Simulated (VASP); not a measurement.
Input of a VASP 6.6.1 run:

INCAR

```
SYSTEM = Ta
PREC = Accurate ; ENCUT = 500
EDIFF = 1E-6 ; ISMEAR = -1
SIGMA = 0.1 ; LREAL = .False.
LASPH = .True. ; NELM = 120
ALGO = Normal ; ISIF = 2
LWAVE = .False. ; LCHARG = .False.
GGA = PS ; NBANDS = 12
GGA_COMPAT = .False.
```

KPOINTS

```
Automatic mesh
0
Gamma
  18 18 18
  0 0 0
```

Contents of POSCAR:

```
Ta
1.0
    2.1475185282      0.0000000000      0.0000000000
    0.0000000000      2.1475185282      0.0000000000
    0.0000000000      0.0000000000      2.1475185282
Ta
1
Direct
    0.0000000000      0.0000000000      0.0000000000
```

Potentials or basis: VASP PAW PBE potentials, release 64 (Ta_pv).

The run is started by

```sh
$ cat potpaw_PBE.64/Ta_pv/POTCAR > POTCAR
$ mpirun -np 1 vasp_std > vasp.out
```

(1) Predict the pressure.

(2) Predict the band gap on the k mesh.

## Answers

(1) 450.8 GPa.

(2) zero (an odd number of electrons rules out a gap without spin polarisation).

Caveat: the cell stands under pressure; the PAW data sets were made with another functional, which shifts forces and pressure a little; spin-orbit coupling is left out, which moves the levels of the heavy elements.

Run time: the PBEsol single point behind this needed 6.2 s (wall time) on one MPI rank of Intel Xeon 8481C. The host was shared with other jobs, which can slow a run.
